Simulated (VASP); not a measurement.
**MgSe: single point with PBEsol**

MgSe:

```xyz
4
Lattice="4.2195 -0.0105 -0.0105 -2.1189 3.6595 -0.0039 -0.0170 -0.0170 6.7847" Properties=species:S:1:pos:R:3 pbc="T T T"
Mg    2.1006    1.2060    3.3680
Mg   -0.0220    2.4209    6.7626
Se    2.0843    1.1962    5.9443
Se   -0.0084    2.4281    2.5542
```

This cell differs from its parent crystal: equal xy, yz and zx engineering shears of -0.5 %.

```yaml
Program: VASP 6.6.1
Task: single point
Functional: PBEsol
Potentials_or_basis: VASP PAW PBE potentials, release 64 (Mg, Se)
Cutoff: 600 eV
k_mesh: 6 × 6 × 4
Occupations: gaussian, width 0.01 eV
Spin: no spin polarisation
Dipole_correction: no
Further_INCAR_settings: ALGO = Normal; EDIFF = 1e-06; NBANDS = 16
```

The pressure is 0.0 GPa. The band gap on the k mesh is 2.52 eV, direct.

Stress tensor (GPa, compression positive):
```
0.02 0.07 0.07
0.07 0.02 0.07
0.07 0.07 0.00
```

Levels at points of the mesh, in eV from the valence-band top:
```csv
k point,band 4,band 5,band 6,band 7,band 8,band 9,band 10,band 11,band 12,band 13
"(0.00, 0.00, 0.00)",-0.56,-0.53,-0.10,-0.09,0.00,2.52,3.80,6.67,6.73,7.32
"(0.50, 0.00, 0.00)",-2.58,-1.98,-1.29,-0.99,-0.48,4.01,4.53,5.04,6.74,7.79
"(0.00, 0.50, 0.00)",-2.58,-1.98,-1.27,-1.00,-0.47,4.03,4.55,5.06,6.77,7.78
"(0.50, 0.50, 0.00)",-2.59,-1.98,-1.25,-1.01,-0.45,4.05,4.57,5.08,6.80,7.77
"(0.00, 0.00, 0.50)",-2.06,-0.35,-0.34,-0.32,-0.31,4.06,4.06,6.85,6.86,6.88
"(0.50, 0.00, 0.50)",-3.20,-0.93,-0.93,-0.89,-0.85,3.91,3.92,5.46,5.52,8.45
"(0.00, 0.50, 0.50)",-3.21,-0.91,-0.91,-0.88,-0.85,3.92,3.92,5.47,5.52,8.47
"(0.50, 0.50, 0.50)",-3.22,-0.89,-0.89,-0.87,-0.86,3.92,3.92,5.49,5.51,8.49
```

Wall time 110 s on 1 thread of Intel(R) Xeon(R) Platinum 8259CL CPU @ 2.50GHz (Skylake/Cascade Lake) (shared host), peak memory 0.34 GiB.

Caveat: the cell differs from its parent crystal (equal xy, yz and zx engineering shears of -0.5 %); the PAW data sets were made with another functional, which shifts forces and pressure a little.
